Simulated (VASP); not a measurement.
Wanted: the native input for a VASP 6.6.1 run.

```
Task                   : single point
Functional             : LDA
Potentials or basis    : VASP PAW LDA potentials, release 64 (Hf_pv, N)
Cutoff                 : 520 eV
k mesh                 : 16 × 16 × 16
Occupations            : gaussian, width 0.15 eV
Spin                   : no spin polarisation
Dipole correction      : no
Further INCAR settings : ALGO = Normal; EDIFF = 1e-06; NBANDS = 14
```

The structure of HfN lies in POSCAR:

```
HfN
1.0
    0.0000000000      2.3627661750      2.4548220000
    2.5468778250      0.0000000000      2.4548220000
    2.5468778250      2.3627661750      0.0000000000
Hf N
1 1
Direct
    0.0000000000      0.0000000000      0.0000000000
    0.7500000000      0.7500000000      0.7500000000
```

This cell differs from its parent crystal: strain +0.0375 x Voigt [1, -1, 0, 0, 0, 0].

These files were run (other wordings do the same):

INCAR

```
SYSTEM = HfN
PREC = Accurate ; ENCUT = 520
EDIFF = 1E-6 ; ISMEAR = 0
SIGMA = 0.15 ; LREAL = .False.
LASPH = .True. ; NELM = 100
ALGO = Normal ; ISIF = 2
LWAVE = .False. ; LCHARG = .True.
LELF = .True. ; LVHAR = .True.
NBANDS = 14
```

KPOINTS

```
Automatic mesh
0
Gamma
  16 16 16
  0 0 0
```

Potentials or basis: VASP PAW LDA potentials, release 64 (Hf_pv, N).

Command:

```console
$ cat potpaw_LDA.64/Hf_pv/POTCAR potpaw_LDA.64/N/POTCAR > POTCAR
$ mpirun -np 1 vasp_std > vasp.out
```

It gave:

```json
{
  "Pressure": "-9.9 GPa",
  "Band gap on the k mesh": "zero (an odd number of electrons rules out a gap without spin polarisation)"
}
```

Caveat: the cell differs from its parent crystal (strain +0.0375 x Voigt [1, -1, 0, 0, 0, 0]); the stress differs along the axes, from -16 to -4 GPa; spin-orbit coupling is left out, which moves the levels of the heavy elements; an odd number of electrons without spin polarisation forces a metal; a magnetic or distorted state may lie lower.

Wall time 5.2 min on 1 thread of Intel(R) Xeon(R) Platinum 8375C CPU @ 2.90GHz (Ice Lake) (shared host), peak memory 0.36 GiB.
